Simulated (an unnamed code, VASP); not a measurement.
Two plane-wave programs on Al7BN8

```xyz
16
Lattice="3.0447 -0.0056 4.8835 3.0447 0.0056 -4.8835 -3.0447 5.2778 -0.0061" Properties=species:S:1:pos:R:3 pbc="T T T"
B     0.0000    1.7623    0.0483
Al   -1.5553    4.3941    0.0022
Al    3.0447    1.7779    0.0001
Al    1.5553    4.3941    0.0022
Al    1.5097    0.9063   -2.4542
Al    1.5350    0.9007    2.4293
Al    0.0000    3.4849   -2.3806
Al    0.0000    3.5013    2.3689
N     3.0447    1.7484   -3.2069
N     3.0447    1.7644    1.8407
N     1.4968    4.4059   -3.0003
N     1.5479    4.4003    1.8832
N     1.3962    0.9612   -0.5368
N     0.0000    3.3602   -0.4806
N     4.6933    0.9612   -0.5368
N     3.0447    3.5044   -0.6372
```

Alike in both runs: functional r2SCAN; k mesh 4 × 4 × 4; occupations gaussian, width 0.1 eV; no spin polarisation.

The unnamed code relaxed the structure, and its values are those at the end. VASP's run is a single point on that final structure, the one shown.

|  | VASP | unnamed code |
| --- | --- | --- |
| version | VASP 6.6.1 | unnamed code |
| potentials or method | VASP PAW PBE potentials, release 64 (B, Al, N) | scalar-relativistic, plane waves, PAW |
| plane-wave cutoff (eV) | 660 | 600 |
| valence electrons in the cell | 64 | 64 |

VASP gave:

* gap on the k mesh at the Fermi level (eV): 4.36
* least direct gap on the mesh (eV): 4.36
* pressure (GPa): -0.2
* rms of the force components (eV/Å): 0.019

Task: Estimate the unnamed code's values.

Result: gap on the k mesh at the Fermi level (eV): 4.34; least direct gap on the mesh (eV): 4.34; pressure (GPa): 0.0; rms of the force components (eV/Å): 0.012.

VASP's potentials were made for PBE, not for r2SCAN.

Time and hardware:

- unnamed code: 27 s of wall time on 8 threads of an Intel Xeon 6975P-C (Granite Rapids), started by `dft run input.yaml --threads 8 --pin off --max-ram 24576MiB --backend cpu --events-out ev --progress --plain --runs-dir out`.

Each time is that of a single run on a host shared with other jobs, which can slow it. The unnamed code's time covers its whole relaxation, of 6 steps. The unnamed code was a development build. These times show the scale of the cost.
